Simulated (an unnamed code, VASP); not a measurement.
## Ru in VASP and in the unnamed code

File POSCAR:

```
Ru
1.0
    0.0000000000      2.6323768812      2.6323768812
    2.6323768812      0.0000000000      2.6323768812
    2.6323768812      2.6323768812      0.0000000000
Ru
2
Direct
    0.1250000000      0.1250000000      0.1250000000
    0.8750000000      0.8750000000      0.8750000000
```

INCAR.step1

```
ALGO = Normal ; EDIFF = 1E-4
ENCUT = 520 ; GGA = PE
ISMEAR = -1 ; ISPIN = 2
LASPH = T ; LCHARG = F
LMAXMIX = 4 ; LREAL = F
LWAVE = T ; MAGMOM = 1 1
NBANDS = 25 ; NELM = 150
PREC = Accurate ; SIGMA = 0.05
```

File INCAR.step2:

```
ALGO = Normal ; EDIFF = 1E-6
ENCUT = 520 ; ISIF = 2
ISMEAR = -1 ; ISPIN = 2
ISTART = 1 ; LASPH = T
LCHARG = F ; LMAXMIX = 4
LMIXTAU = T ; LORBIT = 11
LREAL = F ; LWAVE = F
MAGMOM = 1 1 ; METAGGA = R2SCAN
NBANDS = 25 ; NELM = 150
PREC = Accurate ; SIGMA = 0.05
```

File KPOINTS:

```
k-points
0
Gamma
  16 16 16
```

Input for the unnamed code:

```yaml
crystal:
  lattice:
    - [0.0, 2.6323768812, 2.6323768812]
    - [2.6323768812, 0.0, 2.6323768812]
    - [2.6323768812, 2.6323768812, 0.0]
  atoms:
    - { symbol: Ru, position: [0.125, 0.125, 0.125], spin: 1.0 }
    - { symbol: Ru, position: [0.875, 0.875, 0.875], spin: 1.0 }
hamiltonian:
  xc: r2scan
  pseudopotentials:
    kind: paw
    paw:
      Ru: "pseudopotentials/Ru.paw"
basis:
  ecutwfc: 500
  fft_grid_basis: typed
kpoints:
  mp_grid: { grid: [16, 16, 16], shift: [0, 0, 0] }
magnetization:
  spin_polarized: true
scf:
  occupations: { method: fermi_dirac, width: 0.05 }
output:
  stress: true
```

Alike in both runs: task single point; functional r2SCAN; k mesh 16 × 16 × 16; occupations fermi-dirac, width 0.05 eV; collinear spin.

```csv
,VASP,unnamed code
version,VASP 6.6.1,unnamed code
potentials or method,"VASP PAW PBE potentials, release 64 (Ru_pv)","plane waves (500 eV) with PAW, scalar-relativistic"
plane-wave cutoff (eV),520,500
valence electrons in the cell,28,32
```

The unnamed code gave:

```
pressure (GPa)           : 18.1
net moment per atom (μB) : 0.00
```

Problem. Which values does VASP return?

Solution. Pressure (GPa): 19.4; net moment per atom (μB): 0.00.

VASP's potentials were made for PBE, not for r2SCAN. The functional is the same, so the differences come from potentials, cutoffs and numerics. VASP's potentials hold 28 valence electrons a cell and the unnamed code's 32, so a difference there can come from the potentials and not from the codes. The unnamed code's warnings: seeded moment not kept, stability check not made.
